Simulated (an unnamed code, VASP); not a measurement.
Si3N4 in VASP and in the unnamed code

INCAR

```
SYSTEM = Si3N4
  PREC = Accurate
  ENCUT = 520
  EDIFF = 1E-8
  ISMEAR = 0
  SIGMA = 0.01
  LREAL = .FALSE.
  LASPH = .TRUE.
  NELM = 60
  ALGO = Normal
  ISIF = 2
  LWAVE = .FALSE.
  LCHARG = .FALSE.
  GGA = PS
  LEFG = .TRUE.
  NBANDS = 45
```

The input KPOINTS:

```
Automatic mesh
0
G
  6 6 8
  0 0 0
```

POSCAR

```
Si3N4
1.0
    7.6247108013      0.0000000000      0.0000000000
   -3.8123554007      6.6031932505      0.0000000000
    0.0000000000      0.0000000000      2.9104246238
Si N
6 8
Direct
    0.7675761767      0.1739517564      0.2489142857
    0.5936244203      0.7675761767      0.7489142857
    0.8260482436      0.5936244203      0.2489142857
    0.2324238233      0.8260482436      0.7489142857
    0.4063755797      0.2324238233      0.2489142857
    0.1739517564      0.4063755797      0.7489142857
    0.0296267809      0.3299993002      0.2489142857
    0.6996274807      0.0296267809      0.7489142857
    0.6700006998      0.6996274807      0.2489142857
    0.9703732191      0.6700006998      0.7489142857
    0.3003725193      0.9703732191      0.2489142857
    0.3299993002      0.3003725193      0.7489142857
    0.6666666667      0.3333333333      0.2489142857
    0.3333333333      0.6666666667      0.7489142857
```

Input for the unnamed code:

```yaml
crystal:
  lattice:
    - [7.6247108013, 0.0, 0.0]
    - [-3.8123554007, 6.6031932505, 0.0]
    - [0.0, 0.0, 2.9104246238]
  atoms:
    - { symbol: Si, position: [0.7675761767, 0.1739517564, 0.2489142857] }
    - { symbol: Si, position: [0.5936244203, 0.7675761767, 0.7489142857] }
    - { symbol: Si, position: [0.8260482436, 0.5936244203, 0.2489142857] }
    - { symbol: Si, position: [0.2324238233, 0.8260482436, 0.7489142857] }
    - { symbol: Si, position: [0.4063755797, 0.2324238233, 0.2489142857] }
    - { symbol: Si, position: [0.1739517564, 0.4063755797, 0.7489142857] }
    - { symbol: "N", position: [0.0296267809, 0.3299993002, 0.2489142857] }
    - { symbol: "N", position: [0.6996274807, 0.0296267809, 0.7489142857] }
    - { symbol: "N", position: [0.6700006998, 0.6996274807, 0.2489142857] }
    - { symbol: "N", position: [0.9703732191, 0.6700006998, 0.7489142857] }
    - { symbol: "N", position: [0.3003725193, 0.9703732191, 0.2489142857] }
    - { symbol: "N", position: [0.3299993002, 0.3003725193, 0.7489142857] }
    - { symbol: "N", position: [0.6666666667, 0.3333333333, 0.2489142857] }
    - { symbol: "N", position: [0.3333333333, 0.6666666667, 0.7489142857] }
basis:
  ecutwfc: 420
kpoints:
  mp_grid: { grid: [6, 6, 8] }
hamiltonian:
  xc: pbesol
scf:
  occupations: { method: fixed }
output:
  forces: true
  stress: true
  eigenvalues: true
  efg: {}
checkpoint:
  read: start.run
  write: ck
  compress: false
  write_wavefunctions: false
  write_every: 100000
```

Alike in both runs: task electric field gradients; functional PBEsol; k mesh 6 × 6 × 8; no spin polarisation.

```csv
,VASP,unnamed code
version,VASP 6.6.1,unnamed code
potentials or method,"VASP PAW PBE potentials, release 64 (Si, N)","scalar-relativistic, plane waves, PAW"
plane-wave cutoff (eV),520,420
occupations,"gaussian, width 0.01 eV",fixed
valence electrons in the cell,64,64
```

VASP gave:

- gap on the k mesh at the Fermi level (eV): 4.19
- least direct gap on the mesh (eV): 4.38
- pressure (GPa): 0.2
- size of Vzz on the site where it differs most (V/Å²): 44.0

Problem. What did the unnamed code give for the same quantities?

Solution. gap on the k mesh at the Fermi level (eV): 4.21; least direct gap on the mesh (eV): 4.39; pressure (GPa): 0.0; size of Vzz on the site where it differs most (V/Å²): 47.2.

VASP's potentials were made for PBE, not for PBEsol.

Time and hardware:

|  | VASP | unnamed code |
| --- | --- | --- |
| wall time | not given | 2 s |
| run on | 1 core | 4 threads |
| processor | Intel Xeon Platinum 8259CL (Skylake/Cascade Lake) | Intel Xeon 6975P-C (Granite Rapids) |
| launch command | `mpirun -np 1 vasp_std > vasp.out` | `dft run input.yaml --threads 4 --pin off --max-ram 12288MiB --backend cpu --events-out ev --progress --plain --runs-dir out` |

Each time is that of a single run on a host shared with other jobs, which can slow it. A time includes anything else that the run computed. The unnamed code was a development build. These times show the scale of the cost.
